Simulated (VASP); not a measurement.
# Rh (Fd-3m) in VASP: a series of runs, part 3 of 3

VASP 6.6.1. The steps go on from the part before.

## 6. Electric field gradients, PBE (22.00 Å³/atom)

This run uses another cell than the first one, of 22.00 Å³/atom.

File INCAR:

```
SYSTEM = Rh
PREC = Accurate
ENCUT = 520
EDIFF = 1E-8
ISMEAR = -1
SIGMA = 0.08
LREAL = .False.
LASPH = .True.
NELM = 100
ALGO = Normal
ISIF = 2
LWAVE = .False.
LCHARG = .False.
GGA = PE
LEFG = .True.
NBANDS = 22
```

File KPOINTS:

```
regular mesh
0
Gamma
  11 11 11
  0 0 0
```

File POSCAR:

```
Rh
1.0
    0.0000000000      2.8020285642      2.8020285642
    2.8020285642      0.0000000000      2.8020285642
    2.8020285642      2.8020285642      0.0000000000
Rh
2
Direct
    0.0000000000      0.0000000000      0.0000000000
    0.2500000000      0.2500000000      0.2500000000
```

Potentials or basis: VASP PAW PBE potentials, release 64 (Rh_pv).

Started as:

```sh
cat potpaw_PBE.64/Rh_pv/POTCAR > POTCAR
mpirun -np 1 vasp_std > vasp.out
```

OUTCAR:

```text
SYSTEM = Rh
   PREC = Accurate
   ENCUT = 520
   EDIFF = 1E-8
   ISMEAR = -1
   LREAL = .False.
   LASPH = .True.
   NELM = 100
   ISIF = 2
   GGA = PE

 ion  position               nearest neighbor table
   1  0.000  0.000  0.000-   2 2.43   2 2.43   2 2.43   2 2.43
   2  0.250  0.250  0.250-   1 2.43   1 2.43   1 2.43   1 2.43

  LATTYP: Found a face centered cubic cell.
 ALAT       =     5.6040571284

  Lattice vectors:

 A1 = (   0.0000000000,   2.8020285642,   2.8020285642)
 A2 = (   2.8020285642,   0.0000000000,   2.8020285642)
 A3 = (   2.8020285642,   2.8020285642,   0.0000000000)

Analysis of symmetry for initial positions (statically):
=====================================================================
 Subroutine PRICEL returns:
 Original cell was already a primitive cell.

 Routine SETGRP: Setting up the symmetry group for a
 face centered cubic supercell.

 Subroutine GETGRP returns: Found 48 space group operations
[... 789 lines left out ...]
  volume of cell :       44.00
      direct lattice vectors                 reciprocal lattice vectors
     0.000000000  2.802028564  2.802028564    -0.178442150  0.178442150  0.178442150
     2.802028564  0.000000000  2.802028564     0.178442150 -0.178442150  0.178442150
     2.802028564  2.802028564  0.000000000     0.178442150  0.178442150 -0.178442150

 POSITION                                       TOTAL-FORCE (eV/Angst)
 -----------------------------------------------------------------------------------
      0.00000      0.00000      0.00000        -0.000000     -0.000000     -0.000000
      1.40101      1.40101      1.40101         0.000000      0.000000      0.000000
 -----------------------------------------------------------------------------------
    total drift:                                0.000000     -0.000000      0.000000

  FREE ENERGIE OF THE ION-ELECTRON SYSTEM (eV)
  ---------------------------------------------------
  free  energy   TOTEN  =       -12.2993647590 eV

  energy  without entropy=      -12.2220901667  energy(sigma->0) =      -12.26072746

 Electric field gradients (V/A^2)
---------------------------------------------------------------------
 ion       V_xx      V_yy      V_zz      V_xy      V_xz      V_yz
---------------------------------------------------------------------
   1       0.000    -0.000     0.000     0.002     0.002     0.002
   2       0.000    -0.000     0.000     0.002     0.002     0.002
---------------------------------------------------------------------

 Electric field gradients after diagonalization (V/A^2)
 (convention: |V_zz| > |V_xx| > |V_yy|)
----------------------------------------------------------------------
 ion       V_xx      V_yy      V_zz     asymmetry (V_yy - V_xx)/ V_zz
----------------------------------------------------------------------
   1      -0.002    -0.002     0.003       0.000
   2      -0.002    -0.002     0.003       0.000
----------------------------------------------------------------------

           NMR quadrupolar parameters

 Cq : quadrupolar parameter    Cq=e*Q*V_zz/h
 eta: asymmetry parameters     (V_yy - V_xx)/ V_zz
 Q  : nuclear electric quadrupole moment in mb (millibarn)
----------------------------------------------------------------------
 ion       Cq(MHz)       eta       Q (mb)
----------------------------------------------------------------------
   1       0.000       0.000       1.000
   2       0.000       0.000       1.000
----------------------------------------------------------------------
```

OSZICAR:

```text
N       E                     dE             d eps       ncg     rms          rms(c)
DAV:   1     0.319986314724E+03    0.31999E+03   -0.18648E+04  2488   0.143E+03
DAV:   2    -0.636416927475E+01   -0.32635E+03   -0.31377E+03  2614   0.437E+02
DAV:   3    -0.127586642246E+02   -0.63945E+01   -0.63499E+01  2812   0.715E+01
DAV:   4    -0.128158256064E+02   -0.57161E-01   -0.57156E-01  2834   0.669E+00
DAV:   5    -0.128169677446E+02   -0.11421E-02   -0.11421E-02  2884   0.958E-01    0.872E+00
DAV:   6    -0.123175200730E+02    0.49945E+00   -0.18742E+00  2764   0.128E+01    0.353E+00
DAV:   7    -0.123042016529E+02    0.13318E-01   -0.27955E-02  2638   0.169E+00    0.204E+00
DAV:   8    -0.122992384594E+02    0.49632E-02   -0.65480E-03  2770   0.849E-01    0.824E-02
DAV:   9    -0.122993460319E+02   -0.10757E-03   -0.27977E-04  2788   0.168E-01    0.368E-02
DAV:  10    -0.122993645574E+02   -0.18526E-04   -0.21774E-05  2710   0.412E-02    0.284E-03
DAV:  11    -0.122993646914E+02   -0.13394E-06   -0.89255E-07  2928   0.783E-03    0.164E-03
DAV:  12    -0.122993646358E+02    0.55580E-07   -0.19419E-07  2710   0.384E-03    0.497E-04
DAV:  13    -0.122993647074E+02   -0.71634E-07   -0.43466E-09  1866   0.648E-04    0.150E-04
DAV:  14    -0.122993647627E+02   -0.55240E-07   -0.11533E-09  1532   0.270E-04    0.243E-05
DAV:  15    -0.122993647590E+02    0.36807E-08   -0.20067E-10  1436   0.926E-05
   1 F= -.12299365E+02 E0= -.12260727E+02  d E =-.772746E-01
```

stdout:

```text
POSCAR found type information on POSCAR Rh
 POSCAR found :  1 types and       2 ions
 scaLAPACK will be used
 LDA part: xc-table for (Slater+PW92), standard interpolation
 POSCAR, INCAR and KPOINTS ok, starting setup
 FFT: planning ... GRIDC
 FFT: planning ... GRID_SOFT
 FFT: planning ... GRID
 WAVECAR not read
 entering main loop
ion   1

ion   2
```

Run time: 79 s. Hardware: 1 thread of AMD EPYC 7R13, shared host; peak memory 0.16 GiB.

What came out:

| Quantity | Value |
| --- | --- |
| Free energy | -12.2994 eV |
| Pressure | -5.4 GPa |
| Band gap on the k mesh | zero (bands 15 and 16 overlap by 1.03 eV) |
| Largest electric field gradient by atom | zero within the noise of the run |

Caveat: the cell stands under tension.

## 7. Summary

| cell | gap on the mesh (eV) | pressure (GPa) |
| --- | --- | --- |
| a = 3.833 Å, angles 60.0°, 2 atoms | none | 7.7 |
| a = 3.866 Å, angles 60.0°, 2 atoms | none | 3.7 |
| a = 3.899 Å, angles 60.0°, 2 atoms | none | 0.1 |
| a = 3.931 Å, angles 60.0°, 2 atoms | none | -2.8 |
| a = 3.963 Å, angles 60.0°, 2 atoms | none | -5.4 |

Alike in all rows: task electric field gradients; level PBE; potentials or basis VASP PAW PBE potentials, release 64 (Rh_pv); no spin polarisation; k mesh 11 × 11 × 11; cutoff (eV) 520; smearing fermi-dirac 0.08 eV.

Caveats: the cell stands under pressure (at least some runs); the cell stands under tension (at least some runs).

Absolute energies hang on the potentials; compare differences alone.
